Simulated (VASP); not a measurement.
Fe:

```
Fe
1.0
    -1.44500    1.44500    1.44500
     1.44500   -1.44500    1.44500
     1.44500    1.44500   -1.44500
Fe
1
Direct
  0.00000 0.00000 0.00000
```

Base run:

```yaml
Program: VASP 6.6.1
Functional: PBE
Potentials_or_basis: VASP PAW PBE potentials, release 64 (Fe)
Cutoff: 600 eV
k_mesh: 14 × 14 × 14
Occupations: fermi-dirac, width 0.0005 eV
Spin: collinear spin, ferromagnetic start
Starting_moments: "[4.0] μB"
```

Its results: pressure -11.3 GPa; net moment 2.23 μB per cell; site moments Fe +2.24 μB.

Task: The run is repeated on the same cell with these changes: occupations from fermi-dirac, width 0.0005 eV to fermi-dirac, width 0.05 eV. What comes out?

Result: Pressure -10.1 GPa; net moment 2.29 μB per cell; site moments Fe +2.30 μB.

Caveats: the cell stands under tension.

Run times: of two timed runs behind this (PBE single point), the shorter took 32 s of wall time and the longer 33 s, on one MPI rank of Intel Xeon 8481C. Launch command: `mpirun -np 1 vasp_std > vasp.out`. The hosts were shared with other jobs, which can slow a run.
